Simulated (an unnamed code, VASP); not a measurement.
**ZrO2: VASP beside the unnamed code**

```xyz
3
Lattice="0.0000 2.6658 2.5816 2.6658 0.0000 2.5816 2.6658 2.6658 0.0000" Properties=species:S:1:pos:R:3 pbc="T T T"
Zr    0.0000    0.0000    0.0000
O     1.3329    1.3329    1.2908
O     3.9987    3.9987    3.8724
```

Alike in both runs: task single point; functional PBE; k mesh 8 × 8 × 8; occupations gaussian, width 0.05 eV; no spin polarisation.

|  | VASP | unnamed code |
| --- | --- | --- |
| version | VASP 6.6.1 | unnamed code |
| potentials or method | VASP PAW PBE potentials, release 64 (Zr_sv, O), cutoff 600 eV | scalar-relativistic, plane waves, PAW |
| valence electrons in the cell | 24 | 24 |

VASP gave:

```
gap on the k mesh at the Fermi level (eV)                     : 2.71
least direct gap on the mesh (eV)                             : 3.16
pressure (GPa)                                                : -17.8
traceless stress, the component that is largest in VASP (GPa) : 8.05
```

Problem. Estimate the unnamed code's values.

Solution. gap on the k mesh at the Fermi level (eV): 2.72; least direct gap on the mesh (eV): 3.16; pressure (GPa): -17.8; traceless stress, the component that is largest in VASP (GPa): 8.05.

The functional is the same, so the differences come from potentials, cutoffs and numerics.

Run times:

- unnamed code: 2 s of wall time on 1 thread of an Arm Neoverse V2, started by `dft run input.yaml --threads 1 --pin off --max-ram 2048MiB --backend cpu --events-out ev --progress --plain --runs-dir out`.

Each run was timed once on a shared host, so it is rough. A run may also have computed things that aren't shown. The unnamed code was a development build.
